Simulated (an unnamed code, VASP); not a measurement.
## Si: VASP beside the unnamed code

The input POSCAR:

```
Si
1.0
   -2.6391948715      0.0000000000      0.0000000000
   -1.3195974358     -2.2856098043      0.0000000000
    0.0000000000      0.0000000000     14.4094726067
Si
6
Direct
    0.3333333333      0.3333333333      0.8689707960
    0.3333333333      0.3333333333      0.2370035256
    0.3333333333      0.3333333333      0.5529871608
    0.6666666667      0.6666666667      0.0790117080
    0.6666666667      0.6666666667      0.3949953432
    0.6666666667      0.6666666667      0.7109789784
```

INCAR.step1

```
ALGO     = Normal         # electronic algorithm
EDIFF    = 1E-4           # SCF threshold, eV
ENCUT    = 520            # plane-wave cutoff, eV
GGA      = PE             # functional
ISMEAR   = 0              # smearing method
LASPH    = T              # aspherical terms in the spheres
LCHARG   = F              # write CHGCAR
LREAL    = F              # projectors in reciprocal space
LWAVE    = T              # write WAVECAR
NBANDS   = 21             # bands
NELM     = 60             # most SCF steps
PREC     = Accurate       # precision mode
SIGMA    = 0.15           # smearing width, eV
```

File INCAR.step2:

```
ALGO     = Normal         # electronic algorithm
EDIFF    = 1E-7           # SCF threshold, eV
ENCUT    = 520            # plane-wave cutoff, eV
ISIF     = 2              # what is computed and relaxed
ISMEAR   = 0              # smearing method
ISTART   = 1            
LASPH    = T              # aspherical terms in the spheres
LCHARG   = F              # write CHGCAR
LMIXTAU  = T            
LREAL    = F              # projectors in reciprocal space
LWAVE    = F              # write WAVECAR
METAGGA  = R2SCAN         # meta-GGA
NBANDS   = 21             # bands
NELM     = 60             # most SCF steps
PREC     = Accurate       # precision mode
SIGMA    = 0.15           # smearing width, eV
```

The input KPOINTS:

```
k-points
0
Gamma
  25 25 5
```

Input for the unnamed code:

```yaml
crystal:
  lattice:
    - [-2.6391948715, 0.0, 0.0]
    - [-1.3195974358, -2.2856098043, 0.0]
    - [0.0, 0.0, 14.4094726067]
  atoms:
    - { symbol: Si, position: [0.3333333333, 0.3333333333, 0.868970796] }
    - { symbol: Si, position: [0.3333333333, 0.3333333333, 0.2370035256] }
    - { symbol: Si, position: [0.3333333333, 0.3333333333, 0.5529871608] }
    - { symbol: Si, position: [0.6666666667, 0.6666666667, 0.079011708] }
    - { symbol: Si, position: [0.6666666667, 0.6666666667, 0.3949953432] }
    - { symbol: Si, position: [0.6666666667, 0.6666666667, 0.7109789784] }
basis:
  ecutwfc: 500
kpoints:
  mp_grid: { grid: [25, 25, 5] }
hamiltonian:
  xc: r2scan
scf:
  occupations: { method: gaussian, width: 0.15 }
output:
  forces: true
  stress: true
  eigenvalues: true
```

Alike in both runs: task single point; functional r2SCAN; k mesh 25 × 25 × 5; occupations gaussian, width 0.15 eV; no spin polarisation.

|  | VASP | unnamed code |
| --- | --- | --- |
| version | VASP 6.6.1 | unnamed code |
| potentials or method | VASP PAW PBE potentials, release 64 (Si) | scalar-relativistic, plane waves, PAW |
| plane-wave cutoff (eV) | 520 | 500 |
| valence electrons in the cell | 24 | 24 |

The unnamed code gave:

* gap on the k mesh at the Fermi level (eV): none
* pressure (GPa): -1.6
* traceless stress, the component that is largest in VASP (GPa): -0.86
* rms of the force components (eV/Å): 0.085

Question: Which values does VASP return?

Answer: gap on the k mesh at the Fermi level (eV): none; pressure (GPa): -1.6; traceless stress, the component that is largest in VASP (GPa): -0.83; rms of the force components (eV/Å): 0.085.

VASP's potentials were made for PBE, not for r2SCAN. Atom by atom the forces differ by 0.001 eV/Å (rms over components). A gap of «none» marks a metal or a gap that the smearing closes. The functional is the same, so the differences come from potentials, cutoffs and numerics.

Time and hardware:

|  | VASP | unnamed code |
| --- | --- | --- |
| wall time | not given | 19 s |
| run on | 1 core | 2 threads |
| processor | Intel Xeon 6975P-C (Granite Rapids) | Intel Xeon 6975P-C (Granite Rapids) |
| launch command | `mpirun -np 1 vasp_std > vasp.out` | `dft run input.yaml --threads 2 --pin off --max-ram 5120MiB --backend cpu --events-out ev --progress --plain --runs-dir out` |

Each time is that of a single run on a host shared with other jobs, which can slow it. A run may also have computed things that aren't shown. The unnamed code was a development build.
